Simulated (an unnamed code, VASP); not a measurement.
SiO2: VASP beside the unnamed code

```
Si O
1.0
     0.00000    5.08139    7.09441
     5.08139    0.00000    7.09441
     5.08139    5.08139    0.00000
Si O
8 16
Direct
  0.25000 0.25000 0.45577
  0.75000 0.75000 0.95577
  0.08077 0.66923 0.12500
  0.58077 0.16923 0.62500
  0.41923 0.83077 0.37500
  0.91923 0.33077 0.87500
  0.00000 0.00000 0.29423
  0.50000 0.50000 0.79423
  0.08929 0.23608 0.66968
  0.58929 0.73608 0.16968
  0.48608 0.33929 0.75495
  0.98608 0.83929 0.25495
  0.41071 0.26392 0.49505
  0.91071 0.76392 0.99505
  0.20532 0.87005 0.38892
  0.70532 0.37005 0.88892
  0.01392 0.16071 0.08032
  0.51392 0.66071 0.58032
  0.37995 0.04468 0.36108
  0.87995 0.54468 0.86108
  0.29468 0.62995 0.96429
  0.79468 0.12995 0.46429
  0.12005 0.45532 0.28571
  0.62005 0.95532 0.78571
```

Alike in both runs: task single point; functional PBE; k mesh 1 × 1 × 1; occupations fermi-dirac, width 0.01 eV; no spin polarisation.

|  | VASP | unnamed code |
| --- | --- | --- |
| version | VASP 6.6.1 | unnamed code |
| potentials or method | VASP PAW PBE potentials, release 64 (Si, O) | plane-wave PAW DFT |
| plane-wave cutoff (eV) | 600 | 420 |
| valence electrons in the cell | 128 | 128 |

|  | VASP | unnamed code | unnamed code less VASP |
| --- | --- | --- | --- |
| gap on the k mesh at the Fermi level (eV) | 5.51 | 5.51 | +0.003 |
| rms of the force components (eV/Å) | 0.018 | 0.012 | -0.0061 |

Atom by atom the forces differ by 0.010 eV/Å (rms over components). With one functional, cell and mesh, what is left measures potentials, basis and numerics.

The k mesh is coarse, so the values compare programs but aren't converged.

Cost of the runs:

|  | VASP | unnamed code |
| --- | --- | --- |
| wall time | not given | 1.1 s |
| run on | 1 core | 8 threads |
| processor | Intel Xeon 8259CL | Arm Neoverse V2 |
| launch command | `mpirun -np 1 vasp_gam > vasp.out` | `dft run input.yaml --threads 8 --pin off --max-ram 19783MiB --backend cpu --events-out ev --progress --plain --runs-dir out` |

Each time is that of a single run on a shared host, so it is rough. A time includes anything else that the run computed. The unnamed code was a development build. These times show the scale of the cost.
